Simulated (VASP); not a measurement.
# C30O (a cell with a defect) in VASP: further runs

The runs below take C30O (a cell with a defect) through single point, with PBE.

Everything below comes from runs of VASP 6.6.1. Logs are shortened: lines on timing, memory, paths and dates and some standing lists are left out, and cuts for length are marked.

## 1. The cell of the first run

The cell holds a defect, 31 atoms: a = 6.186 Å, b = 6.186 Å, c = 6.186 Å, α = 109.47°, β = 109.47°, γ = 109.47°.

## 2. Single point, PBE

File INCAR:

```
SYSTEM = C30O
PREC = Accurate
ENCUT = 520
EDIFF = 1E-6
ISMEAR = -1
SIGMA = 0.01
LREAL = Auto
LASPH = .True.
NELM = 120
ALGO = Normal
ISIF = 2
LWAVE = .False.
LCHARG = .False.
GGA = PE
NBANDS = 84
GGA_COMPAT = .False.
```

File KPOINTS:

```
Automatic mesh
0
Gamma
  1 1 1
  0.25 0.25 0.25
```

File POSCAR:

```
C30O
1.0
   -3.5716218665      3.5716218665      3.5716218665
    3.5716218665     -3.5716218665      3.5716218665
    3.5716218665      3.5716218665     -3.5716218665
C O
30 1
Direct
    0.0009559946     -0.0002870024      0.0016700125
    0.0006148509      0.2515997637      0.7501007406
   -0.0027172146      0.4987342737      0.4941947327
    0.0003905809      0.7452141990      0.2493370270
    0.2493286755     -0.0000773313      0.7492807918
    0.2483099241      0.2510539661      0.4956195166
    0.2480865960      0.7437858476     -0.0016522775
    0.5035833342      0.0102005979      0.5040782699
    0.4931561730      0.2479328185      0.2491440065
    0.4945476427      0.4989508159      0.0014499561
    0.5030380413      0.7542436631      0.7606481329
    0.7492807998     -0.0011023477      0.2503968310
    0.7490107993      0.2512700992      0.0019880566
    0.7482471665      0.5000040414      0.7503268789
    0.7595673979      0.7536748187      0.5046034303
    0.0010688248      0.0012256722      0.7517296687
   -0.0028177144      0.2484440260      0.4962022078
   -0.0208282638      0.4964213503      0.2475514385
   -0.0022120131      0.7457978414     -0.0017827260
    0.2494917198     -0.0022340706      0.5000484195
    0.2465371941      0.2298583138      0.2468376572
    0.2457865607      0.4971642831     -0.0197038531
    0.2485923917      0.7504231394      0.7435119367
    0.4997685200     -0.0068822631      0.2496120348
    0.4951229920      0.2478164903     -0.0011747086
    0.4989962332      0.5001556821      0.7481553539
    0.7505924877      0.0013655208      0.0021625484
    0.7506934316      0.2517536285      0.7516296055
    0.7425063640      0.4992282804      0.5008275457
    0.7471426616      0.7496493959      0.2505293554
    0.5192698950      0.7699371715      0.5202897977
```

Potentials or basis: VASP PAW PBE potentials, release 64 (C, O).

The run is started by

```console
$ cat potpaw_PBE.64/C/POTCAR potpaw_PBE.64/O/POTCAR > POTCAR
$ mpirun -np 1 vasp_std > vasp.out
```

OUTCAR:

```text
SYSTEM = C30O
   PREC = Accurate
   ENCUT = 520
   EDIFF = 1E-6
   ISMEAR = -1
   LREAL = Auto
   LASPH = .True.
   NELM = 120
   ISIF = 2
   GGA = PE

 ion  position               nearest neighbor table
   1  0.001  1.000  0.002-  21 1.49  16 1.55  27 1.55  19 1.56
   2  0.001  0.252  0.750-  22 1.49  28 1.55  16 1.55  17 1.56
   3  0.997  0.499  0.494-  18 1.49  23 1.55  17 1.55  29 1.59
   4  0.000  0.745  0.249-  18 1.50  19 1.55  20 1.55  30 1.58
   5  0.249  1.000  0.749-  23 1.53  25 1.53  20 1.54  16 1.54
   6  0.248  0.251  0.496-  21 1.50  17 1.55  26 1.55  20 1.58
[... 9 lines left out ...]
  16  0.001  0.001  0.752-  15 1.52   5 1.54   1 1.55   2 1.55
  17  0.997  0.248  0.496-  12 1.53   6 1.55   3 1.55   2 1.56
  18  0.979  0.496  0.248-   3 1.49  13 1.49   4 1.50
  19  0.998  0.746  0.998-  14 1.53   4 1.55   7 1.55   1 1.56
  20  0.249  0.998  0.500-   5 1.54   8 1.54   4 1.55   6 1.58
  21  0.247  0.230  0.247-   9 1.49   1 1.49   6 1.50
  22  0.246  0.497  0.980-   7 1.49   2 1.49  10 1.50
  23  0.249  0.750  0.744-   5 1.53  11 1.53   3 1.55   7 1.59
  24  0.500  0.993  0.250-  12 1.53   8 1.53   7 1.55   9 1.59
  25  0.495  0.248  0.999-   5 1.53  10 1.55   9 1.55  13 1.56
  26  0.499  0.500  0.748-  14 1.54  11 1.54   6 1.55  10 1.58
  27  0.751  0.001  0.002-  11 1.52  12 1.54  13 1.55   1 1.55
  28  0.751  0.252  0.752-   8 1.52  14 1.54   2 1.55  13 1.55
  29  0.743  0.499  0.501-  14 1.53  15 1.53   9 1.55   3 1.59
  30  0.747  0.750  0.251-  12 1.54  15 1.54  10 1.55   4 1.58
  31  0.519  0.770  0.520-   8 1.55  15 1.56  11 1.56

  LATTYP: Found a body centered cubic cell.
 ALAT       =     7.1432437330

  Lattice vectors:

 A1 = (  -3.5716218665,   3.5716218665,   3.5716218665)
 A2 = (   3.5716218665,  -3.5716218665,   3.5716218665)
 A3 = (   3.5716218665,   3.5716218665,  -3.5716218665)

Analysis of symmetry for initial positions (statically):
=====================================================================
 Subroutine PRICEL returns:
 Original cell was already a primitive cell.

 Routine SETGRP: Setting up the symmetry group for a
 body centered cubic supercell.

 Subroutine GETGRP returns: Found  1 space group operations
 (whereof  1 operations were pure point group operations)
 out of a pool of 48 trial point group operations.

The static configuration has the point symmetry C_1 .

Analysis of symmetry for dynamics (positions and initial velocities):
=====================================================================
 Subroutine PRICEL returns:
 Original cell was already a primitive cell.
[... 147 lines left out ...]
   NFREE  =      0    steps in history (QN), initial steepest desc. (CG)
   ISIF   =      2    stress and relaxation
   ISYM   =      2    0-nonsym 1-usesym 2-fastsym
   POTIM  = 0.5000    time-step for ionic-motion
   TEBEG  =    0.0;   TEEND  =   0.0 temperature during run
   PSTRESS=    0.0 pullay stress
   NELECT =     126.0000    total number of electrons
   NUPDOWN=      -1.0000    fix difference up-down
   EMIN   =  10.00;   EMAX   =-10.00  energy-range for DOS
   EFERMI =   0.00;   METHOD = LEGACY
   ISMEAR =    -1;   SIGMA  =   0.01  broadening in eV -4-tet -1-fermi 0-gaus
   EFERMI_NEDOS =   21; number of points for ismear=-14 and -15
   IALGO  =     38    algorithm
   IMIX   =      4    mixing-type and parameters
     AMIX     =   0.40;   BMIX     =  1.00
     AMIX_MAG =   1.60;   BMIX_MAG =  1.00
  volume/ion in A,a.u.               =       5.88        39.67
  Fermi-wavevector in a.u.,A,eV,Ry     =   1.447592  2.735552 28.511320  2.095523
  Thomas-Fermi vector in A             =   2.565529
   LORBIT       =      0    0 simple, 1 ext, 2 COOP (PROOUT), +10 PAW based schemes
   GGA     = PE    functional components
   LHFCALC =     F    Hartree Fock is set to
   AEXX    =    0.0000 exact exchange contribution
   IVDW    =     0    specifies the selected vdW correction
   LEPSILON=     F    determine dielectric tensor
   LRPA    =     F    only Hartree local field effects (RPA)
 non-spin polarized calculation
  energy-cutoff  :      520.00
  volume of cell :      182.25
 maximum number of plane-waves:      4904
 NGX is ok and might be reduce to    48

 number of electron     126.0000003 magnetization

 Free energy of the ion-electron system (eV)
  ---------------------------------------------------
  ext. energy  EPLUGINS =         0.00000000
  ---------------------------------------------------
  free energy    TOTEN  =      -269.64883428 eV

  energy without entropy =     -269.63471077  energy(sigma->0) =     -269.64177253

 E-fermi :  11.2429     XC(G=0): -13.0362

 val. band max:       11.2223597386   @ k =   0.2500   0.2500   0.2500
 cond. band min:      11.2635354014   @ k =   0.2500   0.2500   0.2500
 fundamental gap:      0.0411756627
 Fermi energy:        11.2429475700

 k-point     1 :       0.2500    0.2500    0.2500
  band No.  band energies     occupation
      1     -14.5678      2.00000
      2     -10.6600      2.00000
      3     -10.6355      2.00000
      4     -10.2293      2.00000
      5      -8.9642      2.00000
      6      -6.9219      2.00000
[... 67 lines left out ...]
     74      15.5940      0.00000
     75      15.6183      0.00000
 [bands above 75 left out]

------------------------ aborting loop because EDIFF is reached ----------------------------------------

  FORCE on cell =-STRESS in cart. coord.  units (eV):
  Direction    XX          YY          ZZ          XY          YZ          ZX
  --------------------------------------------------------------------------------------
  -------------------------------------------------------------------------------------
  Total        3.2105082      3.1710620      3.2258364      2.2768810      2.2485073      2.2183265
  in kB       28.2246108     27.8778261     28.3593657     20.0167932     19.7673509     19.5020221
  external PRESSURE =      28.1539342 kB  Pullay stress =       0.0000000 kB

 VOLUME and BASIS-vectors are now :
 -----------------------------------------------------------------------------
  energy-cutoff  :      520.00
  volume of cell :      182.25
      direct lattice vectors                 reciprocal lattice vectors
    -3.571621867  3.571621867  3.571621867     0.000000000  0.139992423  0.139992423
     3.571621867 -3.571621867  3.571621867     0.139992423  0.000000000  0.139992423
     3.571621867  3.571621867 -3.571621867     0.139992423  0.139992423  0.000000000

 POSITION                                       TOTAL-FORCE (eV/Angst)
 -----------------------------------------------------------------------------------
      3.57315     -3.56122      3.56805        -0.005926     -0.011508     -0.010963
      3.57550      1.78265     -1.77826        -0.004546     -0.005830     -0.005275
     -0.01555      3.54570      3.57813         0.005136      0.000484     -0.003395
      3.55077     -1.76969      1.77248        -0.003245      0.003781      0.005189
      5.35699     -0.00469      1.78571         0.000967     -0.008934      0.001717
      1.77997      1.76036      0.01337         0.011263     -0.000278     -0.001055
[... 23 lines left out ...]
      0.90375      0.88584      4.45118         0.001288      0.000850     -0.003154
      2.75357      0.96299      2.74628         0.006381      0.011063      0.014116
 -----------------------------------------------------------------------------------
    total drift:                               -0.009027     -0.039951     -0.034921

  FREE ENERGIE OF THE ION-ELECTRON SYSTEM (eV)
  ---------------------------------------------------
  free  energy   TOTEN  =      -269.6488342825 eV

  energy  without entropy=     -269.6347107720  energy(sigma->0) =     -269.64177253
```

OSZICAR:

```text
N       E                     dE             d eps       ncg     rms          rms(c)
DAV:   1     0.427078258247E+03    0.42708E+03   -0.67789E+04   168   0.147E+03
DAV:   2    -0.245942945306E+03   -0.67302E+03   -0.63777E+03   212   0.289E+02
DAV:   3    -0.279959656425E+03   -0.34017E+02   -0.33665E+02   208   0.615E+01
[... 14 lines left out ...]
DAV:  18    -0.269648828043E+03    0.20643E-03   -0.23499E-03   200   0.403E-02    0.307E-02
DAV:  19    -0.269648835903E+03   -0.78602E-05   -0.20691E-05   200   0.143E-02    0.245E-02
DAV:  20    -0.269648837498E+03   -0.15944E-05   -0.49772E-05   168   0.809E-03    0.395E-02
DAV:  21    -0.269648834504E+03    0.29939E-05   -0.18172E-05   104   0.444E-03    0.175E-02
DAV:  22    -0.269648834282E+03    0.22113E-06   -0.16081E-06    96   0.228E-03
   1 F= -.26964883E+03 E0= -.26964177E+03  d E =-.141235E-01
```

Wall time 75 s (1 thread of Intel Xeon 8481C, shared host); peak memory 0.3 GiB.

What came out:

```yaml
Free_energy: -269.6488 eV
Pressure: 2.8 GPa
Largest_force: 0.034 eV/Å
```

Forces in eV/Å, atoms in the order of the input:
```
C   -0.006 -0.012 -0.011
C   -0.005 -0.006 -0.005
C    0.005  0.000 -0.003
C   -0.003  0.004  0.005
C    0.001 -0.009  0.002
C    0.011  0.000 -0.001
C    0.003 -0.003  0.006
C    0.005 -0.030  0.003
C   -0.006  0.005  0.009
C   -0.001  0.004  0.003
C    0.002  0.004 -0.031
C   -0.002  0.003  0.000
C   -0.003 -0.001 -0.006
C    0.001  0.000 -0.002
C   -0.029  0.008  0.006
C    0.012  0.008  0.011
C   -0.001 -0.005  0.002
C   -0.023  0.018  0.010
C   -0.005  0.007 -0.001
C   -0.002 -0.005  0.006
C    0.013 -0.030  0.009
C    0.007  0.013 -0.022
C    0.005 -0.001 -0.009
C    0.002 -0.007  0.002
C    0.004 -0.001 -0.004
C    0.006  0.006 -0.004
C    0.001  0.004  0.011
C    0.006  0.012  0.003
C   -0.007  0.001  0.000
C    0.001  0.001 -0.003
O    0.006  0.011  0.014
```

Caveat: the k points lie up to 1.24 Å⁻¹ apart, too coarse for converged energies, forces and pressures.

## 3. Single point, PBE

File INCAR:

```
SYSTEM = C30O
PREC     = Accurate       ! precision mode
ENCUT    = 520            ! plane-wave cutoff, eV
EDIFF    = 1E-6           ! SCF threshold, eV
ISMEAR   = -1             ! smearing method
SIGMA    = 0.01           ! smearing width, eV
LREAL    = Auto         
LASPH    = .True.         ! aspherical terms in the spheres
NELM     = 120            ! most SCF steps
ALGO     = Normal         ! electronic algorithm
ISIF     = 2              ! what is computed and relaxed
LWAVE    = .False.        ! write WAVECAR
LCHARG   = .False.        ! write CHGCAR
GGA      = PE             ! functional
NBANDS   = 84             ! bands
GGA_COMPAT= .False.
```

KPOINTS is that of step 2.

Changes to POSCAR since step 2:

```diff
@@ -2,5 +2,5 @@
 1.0
-   -3.5716218665      3.5716218665      3.5716218665
-    3.5716218665     -3.5716218665      3.5716218665
-    3.5716218665      3.5716218665     -3.5716218665
+   -3.5716218700      3.5716218700      3.5716218700
+    3.5716218700     -3.5716218700      3.5716218700
+    3.5716218700      3.5716218700     -3.5716218700
 C O
```

Potentials or basis: VASP PAW PBE potentials, release 64 (C, O).

The run is started by

```console
$ cat potpaw_PBE.64/C/POTCAR potpaw_PBE.64/O/POTCAR > POTCAR
$ mpirun -np 1 vasp_std > vasp.out
```

It took 73 s on 1 thread of Intel Xeon 8481C, shared host; peak memory 0.3 GiB.

Results (log left out):

```yaml
Free_energy: -269.6488 eV
Pressure: 2.8 GPa
Largest_force: 0.034 eV/Å
```

Forces in eV/Å, atoms in the order of the input:
```
C   -0.006 -0.012 -0.011
C   -0.005 -0.006 -0.005
C    0.005  0.000 -0.003
C   -0.003  0.004  0.005
C    0.001 -0.009  0.002
C    0.011  0.000 -0.001
C    0.003 -0.003  0.006
C    0.005 -0.030  0.003
C   -0.006  0.005  0.009
C   -0.001  0.004  0.003
C    0.002  0.004 -0.031
C   -0.002  0.003  0.000
C   -0.003 -0.001 -0.006
C    0.001  0.000 -0.002
C   -0.029  0.008  0.006
C    0.012  0.008  0.011
C   -0.001 -0.005  0.002
C   -0.023  0.018  0.010
C   -0.005  0.007 -0.001
C   -0.002 -0.005  0.006
C    0.013 -0.030  0.009
C    0.007  0.013 -0.022
C    0.005 -0.001 -0.009
C    0.002 -0.007  0.002
C    0.004 -0.001 -0.004
C    0.006  0.006 -0.004
C    0.001  0.004  0.011
C    0.006  0.012  0.003
C   -0.007  0.001  0.000
C    0.001  0.001 -0.003
O    0.006  0.011  0.014
```

Stress tensor (GPa, compression positive):
```
2.82 2.00 1.95
2.00 2.79 1.98
1.95 1.98 2.84
```

Levels at points of the mesh, in eV from the Fermi level:
| k point | band 59 | band 60 | band 61 | band 62 | band 63 | band 64 | band 65 | band 66 | band 67 | band 68 |
| --- | --- | --- | --- | --- | --- | --- | --- | --- | --- | --- |
| (0.25, 0.25, 0.25) | -4.01 | -4.00 | -3.87 | -2.43 | -0.02 | 0.02 | 0.59 | 2.86 | 2.89 | 3.88 |

Caveat: the k points lie up to 1.24 Å⁻¹ apart, too coarse for converged energies, forces and pressures.
